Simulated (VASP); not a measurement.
# CuO (zincblende type) (F-43m) in VASP: single point with PBE

Aim: the single point of CuO (zincblende type) with PBE.

Everything below comes from runs of VASP 6.6.1. Logs are shortened: lines on timing, memory, paths and dates and some standing lists are left out, and cuts for length are marked.

### 1 The cell of the first run

Symmetry: F-43m, No. 216, cubic system. Conventional cell: a = 4.524 Å, b = 4.524 Å, c = 4.524 Å, α = 90.00°, β = 90.00°, γ = 90.00°. Within 2.6 Å of Cu (site symmetry -43m) lie 4 O at 1.96 Å. O (site symmetry -43m) has 4 Cu at 1.96 Å within 2.6 Å.

### 2 Single point, PBE, non-collinear spin, zero start, spin-orbit coupling

INCAR reads:

```
PREC = Accurate ; ENCUT = 520
EDIFF = 1E-7 ; ISMEAR = -1
SIGMA = 0.05 ; LREAL = F
LASPH = T ; NELM = 150
ALGO = Normal ; ISIF = 2
LWAVE = F ; LCHARG = F
MAGMOM = 0 0 0 0 0 0 ; LORBIT = 11
LSORBIT = T ; GGA_COMPAT = F
LORBMOM = T ; LMAXMIX = 4
GGA = PE ; NBANDS = 29
```

KPOINTS reads:

```
Automatic mesh
0
Gamma
  16 16 16
```

POSCAR reads:

```
CuO
1.0
    0.0000000000      2.2618016073      2.2618016073
    2.2618016073      0.0000000000      2.2618016073
    2.2618016073      2.2618016073      0.0000000000
Cu O
1 1
Direct
    0.0000000000      0.0000000000      0.0000000000
    0.2500000000      0.2500000000      0.2500000000
```

Potentials or basis: VASP PAW PBE potentials, release 64 (Cu, O).

Launch:

```bash
cat potpaw_PBE.64/Cu/POTCAR potpaw_PBE.64/O/POTCAR > POTCAR
mpirun -np 1 vasp_ncl > vasp.out
```

OUTCAR:

```text
PREC = Accurate
   ENCUT = 520
   EDIFF = 1E-7
   ISMEAR = -1
   LREAL = F
   LASPH = T
   NELM = 150
   ISIF = 2
   LORBIT = 11
   LSORBIT = T
   GGA = PE

 ion  position               nearest neighbor table
   1  0.000  0.000  0.000-   2 1.96   2 1.96   2 1.96   2 1.96
   2  0.250  0.250  0.250-   1 1.96   1 1.96   1 1.96   1 1.96

  LATTYP: Found a face centered cubic cell.
 ALAT       =     4.5236032146

  Lattice vectors:

 A1 = (   0.0000000000,   2.2618016073,   2.2618016073)
 A2 = (   2.2618016073,   0.0000000000,   2.2618016073)
 A3 = (   2.2618016073,   2.2618016073,   0.0000000000)

Analysis of symmetry for initial positions (statically):
=====================================================================
 Subroutine PRICEL returns:
 Original cell was already a primitive cell.

 Routine SETGRP: Setting up the symmetry group for a
 face centered cubic supercell.

 Subroutine GETGRP returns: Found 24 space group operations
 (whereof 24 operations were pure point group operations)
 out of a pool of 48 trial point group operations.

The static configuration has the point symmetry T_d .

Analysis of symmetry for dynamics (positions and initial velocities):
=====================================================================
 Subroutine PRICEL returns:
 Original cell was already a primitive cell.

 Routine SETGRP: Setting up the symmetry group for a
 face centered cubic supercell.

 Subroutine GETGRP returns: Found 24 space group operations
 (whereof 24 operations were pure point group operations)
 out of a pool of 48 trial point group operations.

The dynamic configuration has the point symmetry T_d .

Analysis of structural, dynamic, and magnetic symmetry:
=====================================================================
 Subroutine PRICEL returns:
 Original cell was already a primitive cell.

 Routine SETGRP: Setting up the symmetry group for a
 face centered cubic supercell.

 Subroutine GETGRP returns: Found 24 space group operations
 (whereof 24 operations were pure point group operations)
 out of a pool of 48 trial point group operations.

The overall configuration has the point symmetry T_d .

 Subroutine INISYM returns: Found 24 space group operations
 (whereof 24 operations are pure point group operations),
 and found     1 'primitive' translations

----------------------------------------------------------------------------------------

                                     Primitive cell

  volume of cell :      23.1416

  direct lattice vectors                    reciprocal lattice vectors
     0.000000000  2.261801607  2.261801607    -0.221062713  0.221062713  0.221062713
     2.261801607  0.000000000  2.261801607     0.221062713 -0.221062713  0.221062713
     2.261801607  2.261801607  0.000000000     0.221062713  0.221062713 -0.221062713

  length of vectors
     3.198670508  3.198670508  3.198670508     0.382891851  0.382891851  0.382891851

  position of ions in fractional coordinates (direct lattice)
     0.000000000  0.000000000  0.000000000
     0.250000000  0.250000000  0.250000000

  ion indices of the primitive-cell ions
   primitive index   ion index
                 1           1
                 2           2

----------------------------------------------------------------------------------------

 KPOINTS: Automatic mesh

Automatic generation of k-mesh.
 Grid dimensions read from file:
 generate k-points for:   16   16   16

 Generating k-lattice:

  Cartesian coordinates                     Fractional coordinates (reciprocal lattice)
    -0.013816420  0.013816420  0.013816420     0.062500000  0.000000000  0.000000000
     0.013816420 -0.013816420  0.013816420     0.000000000  0.062500000  0.000000000
     0.013816420  0.013816420 -0.013816420     0.000000000  0.000000000  0.062500000

[... 95 lines left out ...]

 number of electron      17.0000022 magnetization      -0.0000000      0.0000000     -0.0000000

 number of electron      17.0000022 magnetization       0.0000000     -0.0000000      0.0000000

 Free energy of the ion-electron system (eV)
  ---------------------------------------------------
  ext. energy  EPLUGINS =         0.00000000
  ---------------------------------------------------
  free energy    TOTEN  =        -9.57914905 eV

  energy without entropy =       -9.55862890  energy(sigma->0) =       -9.56888897

 E-fermi :   4.0155     XC(G=0): -11.0369

 val. band max:        4.0143200724   @ k =  -0.2500   0.2500   0.0625
 cond. band min:       4.0182372991   @ k =  -0.1875   0.1250   0.0000
 fundamental gap:      0.0039172267
 Fermi energy:         4.0155369113

 k-point     1 :       0.0000    0.0000    0.0000
  band No.  band energies     occupation
      1     -14.8724      1.00000
      2     -14.8724      1.00000
      3      -0.8957      1.00000
      4      -0.8957      1.00000
      5      -0.8957      1.00000
      6      -0.8957      1.00000
[... 757 lines left out ...]
     28      22.3235      0.00000
     29      23.6659      0.00000

 [... further k-points ...]

------------------------ aborting loop because EDIFF is reached ----------------------------------------

  FORCE on cell =-STRESS in cart. coord.  units (eV):
  Direction    XX          YY          ZZ          XY          YZ          ZX
  --------------------------------------------------------------------------------------
  -------------------------------------------------------------------------------------
  Total        0.1027608      0.1027608      0.1027608     -0.0000000      0.0000000     -0.0000000
  in kB        7.1145013      7.1145013      7.1145013     -0.0000000      0.0000000     -0.0000000
  external PRESSURE =       7.1145013 kB  Pullay stress =       0.0000000 kB

 VOLUME and BASIS-vectors are now :
 -----------------------------------------------------------------------------
  energy-cutoff  :      520.00
  volume of cell :       23.14
      direct lattice vectors                 reciprocal lattice vectors
     0.000000000  2.261801607  2.261801607    -0.221062713  0.221062713  0.221062713
     2.261801607  0.000000000  2.261801607     0.221062713 -0.221062713  0.221062713
     2.261801607  2.261801607  0.000000000     0.221062713  0.221062713 -0.221062713

 POSITION                                       TOTAL-FORCE (eV/Angst)
 -----------------------------------------------------------------------------------
      0.00000      0.00000      0.00000        -0.000000      0.000000     -0.000000
      1.13090      1.13090      1.13090         0.000000     -0.000000      0.000000
 -----------------------------------------------------------------------------------
    total drift:                                0.000001      0.000001      0.000001

  FREE ENERGIE OF THE ION-ELECTRON SYSTEM (eV)
  ---------------------------------------------------
  free  energy   TOTEN  =        -9.5791490502 eV

  energy  without entropy=       -9.5586288959  energy(sigma->0) =       -9.56888897

 orbital moment (x)

 # of ion     p       d       tot
 ----------------------------------------
  1         0.000   0.000   0.000
  2        -0.000   0.000  -0.000
 ----------------------------------------
            0.000   0.000   0.000

 orbital moment (y)

 # of ion     p       d       tot
 ----------------------------------------
  1        -0.000   0.000  -0.000
  2        -0.000   0.000  -0.000
 ----------------------------------------
           -0.000   0.000  -0.000

 orbital moment (z)

 # of ion     p       d       tot
 ----------------------------------------
  1         0.000   0.000   0.000
  2         0.000   0.000   0.000
 ----------------------------------------
            0.000   0.000   0.000

 Spin-Orbit-Coupling matrix elements

 Ion:    1  E_soc:     -0.0249368
 l=   1
     0.0000000    -0.0002396    -0.0002396
    -0.0002396     0.0000000    -0.0002396
    -0.0002396    -0.0002396     0.0000000
 l=   2
     0.0000000    -0.0012449     0.0000000    -0.0012449    -0.0026715
    -0.0012449     0.0000000    -0.0020037    -0.0012449    -0.0006679
     0.0000000    -0.0020037     0.0000000    -0.0020037     0.0000000
    -0.0012449    -0.0012449    -0.0020037     0.0000000    -0.0006679
    -0.0026715    -0.0006679     0.0000000    -0.0006679     0.0000000
 l=   3
     0.0000000     0.0000000     0.0000000     0.0000000     0.0000000     0.0000000     0.0000000
     0.0000000     0.0000000     0.0000000     0.0000000     0.0000000     0.0000000     0.0000000
     0.0000000     0.0000000     0.0000000     0.0000000     0.0000000     0.0000000     0.0000000
     0.0000000     0.0000000     0.0000000     0.0000000     0.0000000     0.0000000     0.0000000
     0.0000000     0.0000000     0.0000000     0.0000000     0.0000000     0.0000000     0.0000000
     0.0000000     0.0000000     0.0000000     0.0000000     0.0000000     0.0000000     0.0000000
     0.0000000     0.0000000     0.0000000     0.0000000     0.0000000     0.0000000     0.0000000

 Ion:    2  E_soc:      0.0004662
 l=   1
     0.0000000     0.0000777     0.0000777
     0.0000777     0.0000000     0.0000777
     0.0000777     0.0000777     0.0000000
 l=   2
     0.0000000     0.0000000     0.0000000     0.0000000     0.0000000
     0.0000000     0.0000000     0.0000000     0.0000000     0.0000000
     0.0000000     0.0000000     0.0000000     0.0000000     0.0000000
     0.0000000     0.0000000     0.0000000     0.0000000     0.0000000
     0.0000000     0.0000000     0.0000000     0.0000000     0.0000000
 l=   3
     0.0000000     0.0000000     0.0000000     0.0000000     0.0000000     0.0000000     0.0000000
     0.0000000     0.0000000     0.0000000     0.0000000     0.0000000     0.0000000     0.0000000
     0.0000000     0.0000000     0.0000000     0.0000000     0.0000000     0.0000000     0.0000000
     0.0000000     0.0000000     0.0000000     0.0000000     0.0000000     0.0000000     0.0000000
     0.0000000     0.0000000     0.0000000     0.0000000     0.0000000     0.0000000     0.0000000
     0.0000000     0.0000000     0.0000000     0.0000000     0.0000000     0.0000000     0.0000000
     0.0000000     0.0000000     0.0000000     0.0000000     0.0000000     0.0000000     0.0000000

 total charge

# of ion       s       p       d       tot
------------------------------------------
    1        0.354   0.403   9.116   9.873
    2        1.562   3.382   0.000   4.945
--------------------------------------------------
tot          1.917   3.785   9.116  14.817

 magnetization (x)

# of ion       s       p       d       tot
------------------------------------------
    1       -0.000   0.000   0.000   0.000
    2        0.000   0.000   0.000   0.000
--------------------------------------------------
tot          0.000   0.000   0.000   0.000

 magnetization (y)

# of ion       s       p       d       tot
------------------------------------------
    1        0.000   0.000   0.000   0.000
    2        0.000   0.000   0.000   0.000
--------------------------------------------------
tot          0.000   0.000   0.000   0.000

 magnetization (z)

# of ion       s       p       d       tot
------------------------------------------
    1        0.000   0.000   0.000   0.000
    2        0.000   0.000   0.000   0.000
--------------------------------------------------
tot          0.000   0.000   0.000   0.000
```

It took 8.5 min on 1 thread of Intel Xeon Platinum 8259CL at 2.50GHz (Skylake/Cascade Lake), shared host; peak memory 0.37 GiB.

What came out:

```yaml
Free_energy: -9.5791 eV
Pressure: 0.7 GPa
Net_moment: 0.00 μB per cell
Valence_electrons_inside_the_program's_atomic_spheres: Cu 9.87; O 4.95
```

Moments on the atoms (μB; x, y, z):
```
Cu  0.00 0.00 0.00
O   0.00 0.00 0.00
```
